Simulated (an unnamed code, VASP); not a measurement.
# BN: VASP beside the unnamed code

```
B N
1.0
     2.37048    0.00000    0.00000
    -1.18524    2.05289    0.00000
     0.00000    0.00000    6.81417
B N
2 2
Cartesian
  0.0000 1.3686 1.7035
  1.1852 0.6843 5.1106
  0.0000 1.3686 5.1106
  1.1852 0.6843 1.7035
```

Alike in both runs: task single point; functional LDA; k mesh 12 × 12 × 4; occupations gaussian, width 0.05 eV; no spin polarisation.

```csv
,VASP,unnamed code
version,VASP 6.6.1,unnamed code
potentials or method,"VASP PAW LDA potentials, release 64 (B, N), cutoff 520 eV","scalar-relativistic, plane waves, PAW"
valence electrons in the cell,16,16
```

```csv
,VASP,unnamed code,unnamed code less VASP
gap on the k mesh at the Fermi level (eV),4.36,4.37,+0.015
least direct gap on the mesh (eV),4.90,4.91,+0.006
```

LDA's correlation is that of Perdew and Zunger in VASP and of Perdew and Wang (1992) in the unnamed code.

Cost of the runs:

- unnamed code: 1.2 s of wall time on 1 thread of an Intel Xeon 6975P-C (Granite Rapids), started by `dft run input.yaml --threads 1 --pin off --max-ram 2048MiB --backend cpu --events-out ev --progress --plain --runs-dir out`.

Each run was timed once on a shared host, so it is rough. A run may also have computed things that aren't shown. The unnamed code was a development build.
